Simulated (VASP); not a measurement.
Runs of VASP 6.6.1 on FeCo (Wairauite). The structure is that of space group Pm-3m (No. 221), or close to it. The cells are those of the table. 

```csv
cell,gap on the mesh (eV),pressure (GPa)
"a = 2.723 Å, 2 atoms",none,10.4
"a = 2.761 Å, 2 atoms",none,-0.8
"a = 2.779 Å, 2 atoms",none,(a)
"a = 2.797 Å, 2 atoms",none,-9.7
```

Alike in all rows: task single point; level PBE; potentials or basis VASP PAW PBE potentials, release 64 (Fe, Co); no spin polarisation; k mesh 16 × 16 × 16; cutoff (eV) 600; smearing gaussian 0.05 eV.

Problem. Estimate the missing entries.

Solution. (a) -5.5.

Caveats: the run has no spin polarisation.

A gap of «none» marks levels without a gap at the run's occupations.

Run times: 4 timed runs behind this (PBE single point; inputs of 2 atoms) needed 88 to 96 s of wall time each, on one MPI rank of Intel Xeon 8259CL. Launch command: `mpirun -np 1 vasp_std > vasp.out`. The hosts were shared with other jobs.
